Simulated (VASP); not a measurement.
# MgO in VASP: a series of runs

Runs on MgO. Level: LDA. Tasks: single point, relaxation of cell and atoms.

All numbers are computed with VASP 6.6.1; they aren't measurements. Logs are shortened: lines on timing, memory, paths and dates and some standing lists are left out, and cuts for length are marked.

## (1) The cell of the first run

Symmetry: Fm-3m, No. 225, cubic system. The conventional cell has a = 4.180 Å, b = 4.180 Å, c = 4.180 Å, α = 90.00°, β = 90.00°, γ = 90.00°. Within 2.8 Å of Mg (site symmetry m-3m) lie 6 O at 2.09 Å. O (site symmetry m-3m) has 6 Mg at 2.09 Å within 2.8 Å.

## (2) Single point, LDA

File INCAR:

```
PREC     = Accurate       # precision mode
ENCUT    = 600            # plane-wave cutoff, eV
EDIFF    = 1E-6           # SCF threshold, eV
ISMEAR   = 0              # smearing method
SIGMA    = 0.01           # smearing width, eV
LREAL    = False          # projectors in reciprocal space
LASPH    = True           # aspherical terms in the spheres
NELM     = 120            # most SCF steps
ALGO     = Normal         # electronic algorithm
ISIF     = 2              # what is computed and relaxed
LWAVE    = False          # write WAVECAR
LCHARG   = False          # write CHGCAR
NBANDS   = 11             # bands
GGA_COMPAT= False
```

File KPOINTS:

```
regular mesh
0
Gamma
  10 10 10
```

File POSCAR:

```
MgO
1.0
    0.0000000000      2.0899901744      2.0899901744
    2.0899901744      0.0000000000      2.0899901744
    2.0899901744      2.0899901744      0.0000000000
Mg O
1 1
Direct
    0.0000000000      0.0000000000      0.0000000000
    0.5000000000      0.5000000000      0.5000000000
```

Potentials or basis: VASP PAW LDA potentials, release 64 (Mg, O).

The run is started by

```
$ cat potpaw_LDA.64/Mg/POTCAR potpaw_LDA.64/O/POTCAR > POTCAR
$ mpirun -np 1 vasp_std > vasp.out
```

OUTCAR:

```text
PREC = Accurate
   ENCUT = 600
   EDIFF = 1E-6
   ISMEAR = 0
   LREAL = False
   LASPH = True
   NELM = 120
   ISIF = 2

 ion  position               nearest neighbor table
   1  0.000  0.000  0.000-   2 2.09   2 2.09   2 2.09   2 2.09   2 2.09   2 2.09
   2  0.500  0.500  0.500-   1 2.09   1 2.09   1 2.09   1 2.09   1 2.09   1 2.09

  LATTYP: Found a face centered cubic cell.
 ALAT       =     4.1799803488

  Lattice vectors:

 A1 = (   0.0000000000,   2.0899901744,   2.0899901744)
 A2 = (   2.0899901744,   0.0000000000,   2.0899901744)
 A3 = (   2.0899901744,   2.0899901744,   0.0000000000)

Analysis of symmetry for initial positions (statically):
=====================================================================
 Subroutine PRICEL returns:
 Original cell was already a primitive cell.

 Routine SETGRP: Setting up the symmetry group for a
 face centered cubic supercell.

 Subroutine GETGRP returns: Found 48 space group operations
 (whereof 48 operations were pure point group operations)
 out of a pool of 48 trial point group operations.

The static configuration has the point symmetry O_h .

Analysis of symmetry for dynamics (positions and initial velocities):
=====================================================================
 Subroutine PRICEL returns:
 Original cell was already a primitive cell.

 Routine SETGRP: Setting up the symmetry group for a
 face centered cubic supercell.

 Subroutine GETGRP returns: Found 48 space group operations
 (whereof 48 operations were pure point group operations)
 out of a pool of 48 trial point group operations.

The dynamic configuration has the point symmetry O_h .

 Subroutine INISYM returns: Found 48 space group operations
 (whereof 48 operations are pure point group operations),
 and found     1 'primitive' translations

----------------------------------------------------------------------------------------

                                     Primitive cell

  volume of cell :      18.2584

  direct lattice vectors                    reciprocal lattice vectors
     0.000000000  2.089990174  2.089990174    -0.239235574  0.239235574  0.239235574
     2.089990174  0.000000000  2.089990174     0.239235574 -0.239235574  0.239235574
     2.089990174  2.089990174  0.000000000     0.239235574  0.239235574 -0.239235574

  length of vectors
     2.955692450  2.955692450  2.955692450     0.414368170  0.414368170  0.414368170

  position of ions in fractional coordinates (direct lattice)
     0.000000000  0.000000000  0.000000000
     0.500000000  0.500000000  0.500000000
[... 86 lines left out ...]
   TEBEG  =    0.0;   TEEND  =   0.0 temperature during run
   PSTRESS=    0.0 pullay stress
   NELECT =       8.0000    total number of electrons
   NUPDOWN=      -1.0000    fix difference up-down
   EMIN   =  10.00;   EMAX   =-10.00  energy-range for DOS
   EFERMI =   0.00;   METHOD = LEGACY
   ISMEAR =     0;   SIGMA  =   0.01  broadening in eV -4-tet -1-fermi 0-gaus
   EFERMI_NEDOS =   21; number of points for ismear=-14 and -15
   IALGO  =     38    algorithm
   IMIX   =      4    mixing-type and parameters
     AMIX     =   0.40;   BMIX     =  1.00
     AMIX_MAG =   1.60;   BMIX_MAG =  1.00
  volume/ion in A,a.u.               =       9.13        61.61
  Fermi-wavevector in a.u.,A,eV,Ry     =   1.243418  2.349720 21.035818  1.546089
  Thomas-Fermi vector in A             =   2.377730
   LORBIT       =      0    0 simple, 1 ext, 2 COOP (PROOUT), +10 PAW based schemes
   GGA     = CA    functional components
   LHFCALC =     F    Hartree Fock is set to
   AEXX    =    0.0000 exact exchange contribution
   IVDW    =     0    specifies the selected vdW correction
   LEPSILON=     F    determine dielectric tensor
   LRPA    =     F    only Hartree local field effects (RPA)
 non-spin polarized calculation
 Gauss-broadening in eV      SIGMA  =   0.01
  energy-cutoff  :      600.00
  volume of cell :       18.26
 maximum number of plane-waves:       620
   NGX = 11   NGY = 11   NGZ = 11

 number of electron       8.0000003 magnetization

 Free energy of the ion-electron system (eV)
  ---------------------------------------------------
  ext. energy  EPLUGINS =         0.00000000
  ---------------------------------------------------
  free energy    TOTEN  =       -13.44342714 eV

  energy without entropy =      -13.44342714  energy(sigma->0) =      -13.44342714

 E-fermi :   3.2311     XC(G=0): -11.7028

 val. band max:        3.0545575884   @ k =   0.0000   0.0000   0.0000
 cond. band min:       7.9392640391   @ k =   0.0000   0.0000   0.0000
 fundamental gap:      4.8847064507
 Fermi energy:         3.2311470696

 k-point     1 :       0.0000    0.0000    0.0000
  band No.  band energies     occupation
      1     -14.0685      2.00000
      2       3.0546      2.00000
      3       3.0546      2.00000
      4       3.0546      2.00000
      5       7.9393      0.00000
      6      18.7068      0.00000
      7      18.7068      0.00000
      8      18.7068      0.00000
      9      22.7916      0.00000
     10      24.4636      0.00000
     11      24.4636      0.00000
[... 309 lines left out ...]
 k-point    24 :       0.4000    0.3000    0.0000
  band No.  band energies     occupation
      1     -12.7142      2.00000
      2      -0.6500      2.00000
      3       1.6913      2.00000
      4       1.9218      2.00000
      5      12.6474      0.00000
      6      13.1104      0.00000
      7      16.6219      0.00000
      8      21.2146      0.00000
      9      21.4292      0.00000
     10      27.9077      0.00000
     11      30.2078      0.00000

 [... further k-points ...]

------------------------ aborting loop because EDIFF is reached ----------------------------------------

  FORCE on cell =-STRESS in cart. coord.  units (eV):
  Direction    XX          YY          ZZ          XY          YZ          ZX
  --------------------------------------------------------------------------------------
  -------------------------------------------------------------------------------------
  Total       -0.5073151     -0.5073151     -0.5073151     -0.0000000      0.0000000      0.0000000
  in kB      -44.5169726    -44.5169726    -44.5169726     -0.0000000      0.0000000      0.0000000
  external PRESSURE =     -44.5169726 kB  Pullay stress =       0.0000000 kB

 VOLUME and BASIS-vectors are now :
 -----------------------------------------------------------------------------
  energy-cutoff  :      600.00
  volume of cell :       18.26
      direct lattice vectors                 reciprocal lattice vectors
     0.000000000  2.089990174  2.089990174    -0.239235574  0.239235574  0.239235574
     2.089990174  0.000000000  2.089990174     0.239235574 -0.239235574  0.239235574
     2.089990174  2.089990174  0.000000000     0.239235574  0.239235574 -0.239235574

 POSITION                                       TOTAL-FORCE (eV/Angst)
 -----------------------------------------------------------------------------------
      0.00000      0.00000      0.00000        -0.000000     -0.000000      0.000000
      2.08999      2.08999      2.08999         0.000000      0.000000      0.000000
 -----------------------------------------------------------------------------------
    total drift:                               -0.000000     -0.000000      0.000000

  FREE ENERGIE OF THE ION-ELECTRON SYSTEM (eV)
  ---------------------------------------------------
  free  energy   TOTEN  =       -13.4434271409 eV

  energy  without entropy=      -13.4434271409  energy(sigma->0) =      -13.44342714
```

OSZICAR:

```text
N       E                     dE             d eps       ncg     rms          rms(c)
DAV:   1     0.154727227034E+02    0.15473E+02   -0.49741E+03  1138   0.729E+02
DAV:   2    -0.143667438872E+02   -0.29839E+02   -0.29201E+02  1195   0.146E+02
DAV:   3    -0.150173877304E+02   -0.65064E+00   -0.65019E+00  1255   0.188E+01
DAV:   4    -0.150190322199E+02   -0.16445E-02   -0.16445E-02  1127   0.103E+00
DAV:   5    -0.150190373591E+02   -0.51392E-05   -0.51391E-05  1235   0.535E-02    0.706E+00
DAV:   6    -0.135044431871E+02    0.15146E+01   -0.86241E+00  1073   0.161E+01    0.221E+00
DAV:   7    -0.134677701736E+02    0.36673E-01   -0.76622E-02  1130   0.229E+00    0.130E+00
DAV:   8    -0.134440738433E+02    0.23696E-01   -0.31929E-02  1097   0.184E+00    0.252E-01
DAV:   9    -0.134436028944E+02    0.47095E-03   -0.62365E-04  1184   0.179E-01    0.144E-01
DAV:  10    -0.134434277436E+02    0.17515E-03   -0.52655E-04  1088   0.183E-01    0.602E-03
DAV:  11    -0.134434271409E+02    0.60270E-06   -0.60440E-06  1178   0.143E-02
   1 F= -.13443427E+02 E0= -.13443427E+02  d E =-.628689-140
```

Run time: 7.3 s. Hardware: 1 thread of Intel Xeon 8481C, shared host; peak memory 0.13 GiB.

What came out:

```yaml
Free_energy: -13.4434 eV
Pressure: -4.5 GPa
Band_gap_on_the_k_mesh: 4.88 eV
```

Caveat: the cell stands under tension.

## (3) Relaxation of cell and atoms, LDA

This run uses another cell than the first one, of 9.37 Å³/atom.

File INCAR:

```
SYSTEM = MgO
PREC = Accurate
ENCUT = 600
EDIFF = 1E-7
ISMEAR = -1
SIGMA = 0.08
LREAL = .False.
LASPH = .True.
NELM = 120
ALGO = Normal
ISIF = 3
LWAVE = .False.
LCHARG = .False.
IBRION = 2
NSW = 100
EDIFFG = -0.002
GGA_COMPAT = .False.
NELMIN = 4
```

File KPOINTS:

```
Automatic mesh
0
Gamma
  14 14 14
  0 0 0
```

File POSCAR:

```
MgO
1.0
    0.0000000000      2.1085000000      2.1085000000
    2.1085000000      0.0000000000      2.1085000000
    2.1085000000      2.1085000000      0.0000000000
Mg O
1 1
Direct
    0.0000000000      0.0000000000      0.0000000000
    0.5000000000      0.5000000000      0.5000000000
```

Potentials or basis: VASP PAW LDA potentials, release 64 (Mg, O).

The run is started by

```
$ cat potpaw_LDA.64/Mg/POTCAR potpaw_LDA.64/O/POTCAR > POTCAR
$ mpirun -np 1 vasp_std > vasp.out
```

Run time: 24 s. Hardware: 1 thread of Intel Xeon (Emerald Rapids), shared host; peak memory 0.15 GiB.

Results (log left out):

```yaml
Free_energy: -13.4515 eV
Relaxed_volume: 8.89 Å³/atom
Relaxed_cell: a = 2.930 Å, b = 2.930 Å, c = 2.930 Å, α = 60.00°, β = 60.00°, γ = 60.00°
Space_group_after_relaxing_to_0.1_Å: Fm-3m (No. 225)
Energy_gained_by_relaxing: 13.4 meV/atom
Ionic_steps: 3
Pressure_after_relaxing: 0.0 GPa
Band_gap_on_the_k_mesh: 5.15 eV
```

The path:
| step | energy change (eV) | largest force (eV/Å) | pressure (GPa) | volume (Å³) |
| --- | --- | --- | --- | --- |
| 1 | 0.0000 | 0.0000 | -8.48 | 18.75 |
| 2 | -0.0227 | 0.0000 | 3.71 | 17.43 |
| 3 | -0.0267 | 0.0000 | 0.01 | 17.78 |

Final structure:
```
CELL_PARAMETERS angstrom
0.00000 2.07167 2.07167
2.07167 0.00000 2.07167
2.07167 2.07167 0.00000
ATOMIC_POSITIONS crystal
Mg 0.00000 0.00000 0.00000
O 0.50000 0.50000 0.50000
```

Levels at points of the mesh, in eV from the valence-band top:
```tsv
k point	band 2	band 3	band 4	band 5	band 6	band 7
(0.00, 0.00, 0.00)	0.00	0.00	0.00	5.15	15.80	15.80
(0.50, 0.00, 0.00)	-4.92	-0.72	-0.72	8.05	12.96	16.51
(0.50, 0.50, 0.00)	-4.36	-1.44	-1.44	8.94	10.25	13.42
```

## (4) Single point, LDA (atom 1 moved by [0.01, 0.01, 0.01] A)

File INCAR:

```
  ALGO = Normal
  EDIFF = 1E-6
  ENCUT = 600
  GGA_COMPAT = False
  ISIF = 2
  ISMEAR = 0
  LASPH = True
  LCHARG = False
  LREAL = False
  LWAVE = False
  NBANDS = 11
  NELM = 120
  PREC = Accurate
  SIGMA = 0.01
```

File KPOINTS:

```
k-points
0
Gamma
  10 10 10
```

File POSCAR:

```
MgO
1.0
    0.0000000000      2.0795922133      2.0795922133
    2.0795922133      0.0000000000      2.0795922133
    2.0795922133      2.0795922133      0.0000000000
Mg O
1 1
Direct
    0.0024043175      0.0024043175      0.0024043175
    0.5000000000      0.5000000000      0.5000000000
```

The run is started by

```
$ cat potpaw_LDA.64/Mg/POTCAR potpaw_LDA.64/O/POTCAR > POTCAR
$ mpirun -np 1 vasp_std > vasp.out
```

Run time: 18 s. Hardware: 1 thread of Intel Xeon 8481C, shared host; peak memory 0.15 GiB.

Results (log left out):

```
Free energy            : -13.4473 eV
Pressure               : -1.9 GPa
Largest force          : 0.106 eV/Å
Band gap on the k mesh : 5.04 eV
```

Forces on the atoms (eV/Å):
```
Mg  -0.061 -0.061 -0.061
O    0.061  0.061  0.061
```

Levels at points of the mesh, in eV from the valence-band top:
```tsv
k point	band 1	band 2	band 3	band 4	band 5	band 6	band 7	band 8
(0.00, 0.00, 0.00)	-17.20	0.00	0.00	0.00	5.04	15.73	15.73	15.74
(0.50, 0.00, 0.00)	-15.75	-4.87	-0.71	-0.71	7.97	12.83	16.39	16.39
(0.50, 0.50, 0.50)	-15.75	-4.87	-0.71	-0.71	7.98	12.83	16.39	16.39
(0.50, 0.50, 0.00)	-15.47	-4.31	-1.43	-1.43	8.93	10.12	13.30	19.21
```

Caveat: the cell differs from its parent crystal (atom 1 moved by [0.01, 0.01, 0.01] A).

## (5) Summary

```csv
task,cell,k mesh,smearing,gap on the mesh (eV),pressure (GPa)
single point,"a = 2.956 Å, angles 60.0°, 2 atoms, atomic positions A",10 × 10 × 10,gaussian 0.01 eV,4.88,-4.5
relaxation of cell and atoms,"relaxed from a = 2.982 Å, angles 60.0°, 2 atoms, atomic positions A",14 × 14 × 14,fermi-dirac 0.08 eV,5.15,0.0
single point,"a = 2.941 Å, angles 60.0°, 2 atoms, atomic positions B",10 × 10 × 10,gaussian 0.01 eV,5.04,-1.9
```

Alike in all rows: level LDA; potentials or basis VASP PAW LDA potentials, release 64 (Mg, O); no spin polarisation; cutoff (eV) 600.

Caveats: the cell stands under tension (at least some runs).

Absolute energies hang on the potentials; compare differences alone.
